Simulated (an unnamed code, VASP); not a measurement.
One calculation of MgSe, two programs

```xyz
4
Lattice="4.2195 -0.0105 -0.0105 -2.1189 3.6595 -0.0039 -0.0170 -0.0170 6.7847" Properties=species:S:1:pos:R:3 pbc="T T T"
Mg    2.1006    1.2060    3.3680
Mg   -0.0220    2.4209    6.7626
Se    2.0843    1.1962    5.9443
Se   -0.0084    2.4281    2.5542
```

Change from the starting cell: equal xy, yz and zx engineering shears of -0.5 %, PAW files.

Alike in both runs: functional PBEsol; k mesh 6 × 6 × 4; no spin polarisation.

The unnamed code relaxed the structure, and its values are those at the end. VASP's run is a single point on that final structure, the one shown.

|  | VASP | unnamed code |
| --- | --- | --- |
| version | VASP 6.6.1 | unnamed code |
| potentials or method | VASP PAW PBE potentials, release 64 (Mg, Se) | PAW with the unnamed code's default frozen-core files, scalar-relativistic |
| plane-wave cutoff (eV) | 600 | 420 |
| occupations | gaussian, width 0.01 eV | fixed |
| valence electrons in the cell | 16 | 52 |

```tsv
	VASP	unnamed code	unnamed code less VASP
gap on the k mesh at the Fermi level (eV)	2.52	2.52	-0.003
pressure (GPa)	0.0	0.0	0.00
```

VASP's potentials were made for PBE, not for PBEsol. VASP's potentials hold 16 valence electrons a cell and the unnamed code's 52, so a difference there can come from the potentials and not from the codes.

Time and hardware:

|  | unnamed code | VASP |
| --- | --- | --- |
| wall time | 27 s | not given |
| run on | 2 threads | 1 core |
| processor | Intel Xeon Platinum 8488C (Sapphire Rapids) | Intel Xeon Platinum 8259CL (Skylake/Cascade Lake) |
| launch command | `dft run input.yaml --threads 2 --pin off --max-ram 6144MiB --backend cpu --events-out ev --progress --plain --runs-dir out` | `mpirun -np 1 vasp_std > vasp.out` |

Each run was timed once on a shared host, so it is rough. The unnamed code's time covers its whole relaxation, of 3 steps. The unnamed code was a development build.
